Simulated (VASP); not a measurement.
The system is Al3Cl.

```
Al Cl
1.0
     4.25029    0.00000    0.00000
     0.00000    4.25029    0.00000
     0.00000    0.00000    4.25029
Al Cl
3 1
Direct
  0.00000 0.50000 0.50000
  0.50000 0.00000 0.50000
  0.50000 0.50000 0.00000
  0.50000 0.50000 0.50000
```

The cell was generated, and may not be a known phase.

```yaml
Program: VASP 6.6.1
Task: relaxation of cell and atoms
Functional: PBE
Potentials_or_basis: VASP PAW PBE potentials, release 64 (Al, Cl)
Cutoff: 500 eV
k_mesh: 5 × 5 × 5
Occupations: gaussian, width 0.2 eV
Spin: no spin polarisation
```

At the start: pressure 31.1 GPa; volume 19.20 Å³/atom.

How do energy, volume and symmetry change on relaxing?

Over 5 steps the energy falls by 1060.6 meV/atom and the volume is 40.08 Å³/atom (+108.8 %); space group Pm-3m (No. 221, to 0.1 Å) before and after.

Step by step:
```tsv
step	energy change (eV)	largest force (eV/Å)	pressure (GPa)	volume (Å³)
1	0.0000	0.0000	31.09	76.78
2	-3.9023	0.0000	3.83	126.05
3	-4.1554	0.0000	1.67	141.23
4	-4.1915	0.0000	-0.98	175.15
5	-4.2425	0.0000	-0.07	160.31
```

Final structure:
```yaml
crystal:
  lattice:
    - [5.43235, 0.00000, 0.00000]
    - [0.00000, 5.43235, 0.00000]
    - [0.00000, 0.00000, 5.43235]
  atoms:
    - { symbol: Al, position: [0.00000, 0.50000, 0.50000] }
    - { symbol: Al, position: [0.50000, 0.00000, 0.50000] }
    - { symbol: Al, position: [0.50000, 0.50000, 0.00000] }
    - { symbol: Cl, position: [0.50000, 0.50000, 0.50000] }
```

Caveat: the volume moved by over 15 % at a fixed basis, so the end points are rough.

Cost: the PBE cell relaxation behind this (4 atoms in its input) took 35 s (wall time) on one MPI rank of Intel Xeon 8481C. Command: `mpirun -np 1 vasp_std > vasp.out`. The host was shared with other jobs.
